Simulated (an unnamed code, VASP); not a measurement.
# HfTe6Mo in VASP and in the unnamed code

```
Hf Te Mo
1.0
     6.09787    0.00000    0.00000
     0.00000    6.09787    0.00000
     0.00000    0.00000    5.52343
Hf Te Mo
1 6 1
Direct
  0.00000 0.00000 0.50000
  0.00000 0.50000 0.50000
  0.50000 0.00000 0.50000
  0.74356 0.25644 0.00000
  0.25644 0.74356 0.00000
  0.74356 0.74356 0.00000
  0.25644 0.25644 0.00000
  0.50000 0.50000 0.50000
```

Change from the starting cell: species swapped into the SrYMg6 type (P4/mmm, No. 123).

Alike in both runs: functional PBE; k mesh 2 × 2 × 3; occupations gaussian, width 0.2 eV; no spin polarisation.

The unnamed code relaxed the structure, and its values are those at the end. VASP's run is a single point on that final structure, the one shown.

|  | VASP | unnamed code |
| --- | --- | --- |
| version | VASP 6.6.1 | unnamed code |
| potentials or method | VASP PAW PBE potentials, release 64 (Hf_pv, Te, Mo_sv) | scalar-relativistic, plane waves, PAW |
| plane-wave cutoff (eV) | 500 | 420 |
| valence electrons in the cell | 60 | 136 |

The unnamed code gave:

```
gap on the k mesh at the Fermi level (eV) : none
pressure (GPa)                            : -0.1
rms of the force components (eV/Å)        : 0.028
```

Estimate VASP's values.

gap on the k mesh at the Fermi level (eV): none; pressure (GPa): -0.2; rms of the force components (eV/Å): 0.031.

A gap of «none» marks a metal or a gap that the smearing closes. VASP's potentials hold 60 valence electrons a cell and the unnamed code's 136, so a difference there can come from the potentials and not from the codes.

The k mesh is coarse, so the values compare programs but aren't converged. Spin-orbit coupling is off throughout.

How long it took:

- unnamed code: 146 s of wall time on 1 thread of an Intel Xeon Platinum 8259CL (Skylake/Cascade Lake), started by `dft run input.yaml --threads 1 --pin off --max-ram 2560MiB --backend cpu --events-out ev --progress --plain --runs-dir out`.

Each run was timed once on a shared host, so it is rough. The unnamed code's time covers its whole relaxation, of 10 steps. The unnamed code was a development build.
